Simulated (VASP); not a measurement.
# Sn (C2/m) in VASP: notebook

Sn is run at these levels: PBEsol; tasks: single point.

Everything below comes from runs of VASP 6.6.1. Logs are shortened: lines on timing, memory, paths and dates and some standing lists are left out, and cuts for length are marked.

## Step 1: The cell of the first run

The structure is monoclinic, space group C2/m (No. 12). The conventional cell has a = 5.647 Å, b = 3.551 Å, c = 3.455 Å, α = 90.00°, β = 124.20°, γ = 90.00°. Sn (site symmetry 2/m) has 12 Sn at 3.34 to 3.55 Å within 4.4 Å.

## Step 2: Single point, PBEsol (strain -0.0600 x Voigt [0, 0, 0, 0, 1, 0])

Contents of INCAR:

```
SYSTEM = Sn
PREC = Accurate ; ENCUT = 520
EDIFF = 1E-7 ; ISMEAR = 0
SIGMA = 0.15 ; LREAL = .False.
LASPH = .True. ; NELM = 60
ALGO = Fast ; ISIF = 2
LWAVE = .False. ; LCHARG = .True.
GGA = PS ; LELF = .True.
LVHAR = .True. ; NBANDS = 13
```

Contents of KPOINTS:

```
Automatic mesh
0
Gamma
  20 20 20
  0 0 0
```

Contents of POSCAR:

```
Sn
1.0
   -1.7966892600      1.7755470000      2.3901381700
    1.6563887400     -1.7755470000      2.2865458300
    1.7966892600      1.7755470000     -2.3901381700
Sn
1
Direct
    0.0000000000      0.0000000000      0.0000000000
```

Potentials or basis: VASP PAW PBE potentials, release 64 (Sn_d).

Launch:

```console
$ cat potpaw_PBE.64/Sn_d/POTCAR > POTCAR
$ mpirun -np 1 vasp_std > vasp.out
```

OUTCAR:

```text
SYSTEM = Sn
   PREC = Accurate
   ENCUT = 520
   EDIFF = 1E-7
   ISMEAR = 0
   LREAL = .False.
   LASPH = .True.
   NELM = 60
   ISIF = 2
   GGA = PS

 ion  position               nearest neighbor table
   1  0.000  0.000  0.000-

  LATTYP: Found a base centered monoclinic cell.
 ALAT       =     5.6469161462
 B/A-ratio  =     0.6288554510
 C/A-ratio  =     0.6117731247
 COS(beta)  =    -0.5621044476

  Lattice vectors:

 A1 = (  -1.6563887400,  -1.7755470000,  -2.2865458300)
 A2 = (  -1.6563887400,   1.7755470000,  -2.2865458300)
 A3 = (   3.4530780000,   0.0000000000,  -0.1035923400)

Analysis of symmetry for initial positions (statically):
=====================================================================
 Subroutine PRICEL returns:
 Original cell was already a primitive cell.

 Routine SETGRP: Setting up the symmetry group for a
 base centered monoclinic supercell.

 Subroutine GETGRP returns: Found  4 space group operations
 (whereof  4 operations were pure point group operations)
 out of a pool of  4 trial point group operations.

The static configuration has the point symmetry C_2h.

Analysis of symmetry for dynamics (positions and initial velocities):
=====================================================================
 Subroutine PRICEL returns:
 Original cell was already a primitive cell.

 Routine SETGRP: Setting up the symmetry group for a
 base centered monoclinic supercell.

 Subroutine GETGRP returns: Found  4 space group operations
 (whereof  4 operations were pure point group operations)
 out of a pool of  4 trial point group operations.

The dynamic configuration has the point symmetry C_2h.

 Subroutine INISYM returns: Found  4 space group operations
 (whereof  4 operations are pure point group operations),
 and found     1 'primitive' translations

----------------------------------------------------------------------------------------

                                     Primitive cell

  volume of cell :      28.6474

  direct lattice vectors                    reciprocal lattice vectors
    -1.796689260  1.775547000  2.390138170     0.006420580  0.281603359  0.214019337
     1.656388740 -1.775547000  2.286545830     0.296278154  0.000000000  0.222715065
     1.796689260  1.775547000 -2.390138170     0.289857574  0.281603359  0.008695727

  length of vectors
     3.477559477  3.335338460  3.477559477     0.353759739  0.370651783  0.404219595

  position of ions in fractional coordinates (direct lattice)
     0.000000000  0.000000000  0.000000000

  ion indices of the primitive-cell ions
   primitive index   ion index
[... 85 lines left out ...]
   NUPDOWN=      -1.0000    fix difference up-down
   EMIN   =  10.00;   EMAX   =-10.00  energy-range for DOS
   EFERMI =   0.00;   METHOD = LEGACY
   ISMEAR =     0;   SIGMA  =   0.15  broadening in eV -4-tet -1-fermi 0-gaus
   EFERMI_NEDOS =   21; number of points for ismear=-14 and -15
   IALGO  =     68    algorithm
   IMIX   =      4    mixing-type and parameters
     AMIX     =   0.40;   BMIX     =  1.00
     AMIX_MAG =   1.60;   BMIX_MAG =  1.00
  volume/ion in A,a.u.               =      28.65       193.32
  Fermi-wavevector in a.u.,A,eV,Ry     =   1.289503  2.436807 22.624009  1.662818
  Thomas-Fermi vector in A             =   2.421392
   LORBIT       =      0    0 simple, 1 ext, 2 COOP (PROOUT), +10 PAW based schemes
   GGA     = PS    functional components
   LHFCALC =     F    Hartree Fock is set to
   AEXX    =    0.0000 exact exchange contribution
   IVDW    =     0    specifies the selected vdW correction
   LEPSILON=     F    determine dielectric tensor
   LRPA    =     F    only Hartree local field effects (RPA)
 non-spin polarized calculation
 RMM-DIIS sequential band-by-band and
 Gauss-broadening in eV      SIGMA  =   0.15
  energy-cutoff  :      520.00
  volume of cell :       28.65
 maximum number of plane-waves:       793
 NGX is ok and might be reduce to    28

 number of electron      13.9999999 magnetization

 Free energy of the ion-electron system (eV)
  ---------------------------------------------------
  ext. energy  EPLUGINS =         0.00000000
  ---------------------------------------------------
  free energy    TOTEN  =        -4.20696354 eV

  energy without entropy =       -4.20090530  energy(sigma->0) =       -4.20393442

 E-fermi :   7.3761     XC(G=0): -10.2558

 val. band max:        7.3759268701   @ k =  -0.4000   0.0500   0.2000
 cond. band min:       7.3775444378   @ k =  -0.4500  -0.4000   0.3000
 fundamental gap:      0.0016175677
 Fermi energy:         7.3761356551

 k-point     1 :       0.0000    0.0000    0.0000
  band No.  band energies     occupation
      1     -14.0948      2.00000
      2     -14.0844      2.00000
      3     -14.0428      2.00000
      4     -14.0195      2.00000
      5     -13.9863      2.00000
      6      -3.4253      2.00000
      7      14.0595      0.00000
      8      14.3928      0.00000
      9      15.2079      0.00000
     10      18.2292      0.00000
     11      18.3398      0.00000
     12      18.5047      0.00000
     13      19.3573      0.00000
[... 354 lines left out ...]
  band No.  band energies     occupation
      1     -14.0807      2.00000
      2     -14.0670      2.00000
      3     -14.0422      2.00000
      4     -13.9620      2.00000
      5     -13.9493      2.00000
      6      -0.6605      2.00000
      7       4.7820      2.00000
      8      12.2975      0.00000
      9      13.1449      0.00000
     10      16.5754      0.00000
     11      17.7017      0.00000
     12      18.6639      0.00000
     13      20.0028      0.00000

 [... further k-points ...]

------------------------ aborting loop because EDIFF is reached ----------------------------------------

  FORCE on cell =-STRESS in cart. coord.  units (eV):
  Direction    XX          YY          ZZ          XY          YZ          ZX
  --------------------------------------------------------------------------------------
  -------------------------------------------------------------------------------------
  Total       -0.6101418     -0.6761745     -0.6178621      0.0000000      0.0000000      0.1325689
  in kB      -34.1236766    -37.8167155    -34.5554537      0.0000000      0.0000000      7.4142432
  external PRESSURE =     -35.4986153 kB  Pullay stress =       0.0000000 kB

 VOLUME and BASIS-vectors are now :
 -----------------------------------------------------------------------------
  energy-cutoff  :      520.00
  volume of cell :       28.65
      direct lattice vectors                 reciprocal lattice vectors
    -1.796689260  1.775547000  2.390138170     0.006420580  0.281603359  0.214019337
     1.656388740 -1.775547000  2.286545830     0.296278154  0.000000000  0.222715065
     1.796689260  1.775547000 -2.390138170     0.289857574  0.281603359  0.008695727

 POSITION                                       TOTAL-FORCE (eV/Angst)
 -----------------------------------------------------------------------------------
      0.00000      0.00000      0.00000         0.000000      0.000000     -0.000000
 -----------------------------------------------------------------------------------
    total drift:                               -0.000000     -0.000000     -0.000000

  FREE ENERGIE OF THE ION-ELECTRON SYSTEM (eV)
  ---------------------------------------------------
  free  energy   TOTEN  =        -4.2069635364 eV

  energy  without entropy=       -4.2009052960  energy(sigma->0) =       -4.20393442
```

stdout:

```text
POSCAR found type information on POSCAR Sn
 POSCAR found :  1 types and       1 ions
 scaLAPACK will be used
 -----------------------------------------------------------------------------
|                                                                             |
[... 71 lines left out ...]
 num prob WARNING in EDDRMM: call to ZHEGV failed, returncode =   6  3      9
 num prob WARNING in EDDRMM: call to ZHEGV failed, returncode =   6  3      8
WARNING in EDDRMM: call to ZHEGV failed, returncode =   6  3      8
WARNING in EDDRMM: call to ZHEGV failed, returncode =   6  3      9
WARNING in EDDRMM: call to ZHEGV failed, returncode =   6  3      9
WARNING in EDDRMM: call to ZHEGV failed, returncode =   6  3      8
WARNING in EDDRMM: call to ZHEGV failed, returncode =   6  3      9
 num prob  num prob RMM:  15    -0.420696353642E+01    0.18360E-07   -0.72795E-08 40550   0.262E-03
```

It took 7.3 min on 1 thread of Intel Xeon 6975P-C (Granite Rapids), shared host; peak memory 0.77 GiB.

Results:

```
Free energy            : -4.2070 eV
Pressure               : -3.5 GPa
Band gap on the k mesh : zero (bands 7 and 8 overlap by 8.67 eV)
```

Caveat: the cell differs from its parent crystal (strain -0.0600 x Voigt [0, 0, 0, 0, 1, 0]); the cell stands under tension; the PAW data sets were made with another functional, which shifts forces and pressure a little; spin-orbit coupling is left out, which moves the levels of the heavy elements.

## Step 3: Single point, PBEsol (strain +0.0450 x Voigt [0, 0, 0, 0, 1, 0])

Contents of INCAR:

```
  PREC = Accurate
  ENCUT = 520
  EDIFF = 1E-6
  ISMEAR = 0
  SIGMA = 0.15
  LREAL = False
  LASPH = True
  NELM = 100
  ALGO = Fast
  ISIF = 2
  LWAVE = False
  LCHARG = False
  GGA = PS
  NBANDS = 13
```

Contents of KPOINTS:

```
regular mesh
0
Gamma
  20 20 20
```

Contents of POSCAR:

```
Sn
1.0
   -1.6739263050      1.7755470000      2.2994948725
    1.7791516950     -1.7755470000      2.3771891275
    1.6739263050      1.7755470000     -2.2994948725
Sn
1
Direct
    0.0000000000      0.0000000000      0.0000000000
```

Potentials or basis: VASP PAW PBE potentials, release 64 (Sn_d).

Launch:

```console
$ cat potpaw_PBE.64/Sn_d/POTCAR > POTCAR
$ mpirun -np 1 vasp_std > vasp.out
```

Wall time 5.8 min (1 thread of Intel Xeon 6975P-C (Granite Rapids), shared host); peak memory 0.77 GiB.

Results (log left out):

```
Free energy            : -4.2084 eV
Pressure               : -3.5 GPa
Band gap on the k mesh : zero (bands 7 and 8 overlap by 8.83 eV)
```

Stress tensor (GPa, compression positive):
```
-3.28  0.00 -0.55
 0.00 -3.81  0.00
-0.55  0.00 -3.45
```

Levels at points of the mesh, in eV from the Fermi level:
```csv
k point,band 5,band 6,band 7,band 8,band 9,band 10
"(0.00, 0.00, 0.00)",-21.37,-10.80,6.84,7.01,7.75,10.75
"(0.50, 0.00, 0.00)",-21.31,-6.87,-4.42,5.16,6.03,9.47
"(0.00, 0.50, 0.00)",-21.32,-6.93,-4.43,5.09,6.00,9.50
"(0.50, 0.50, 0.00)",-21.29,-5.25,-3.59,1.80,2.68,5.28
"(0.50, 0.00, 0.50)",-21.30,-6.30,-4.27,4.51,5.33,8.86
"(0.50, 0.50, 0.50)",-21.29,-4.47,-3.10,1.19,1.85,4.60
```

Caveat: the cell differs from its parent crystal (strain +0.0450 x Voigt [0, 0, 0, 0, 1, 0]); the cell stands under tension; the PAW data sets were made with another functional, which shifts forces and pressure a little; spin-orbit coupling is left out, which moves the levels of the heavy elements.
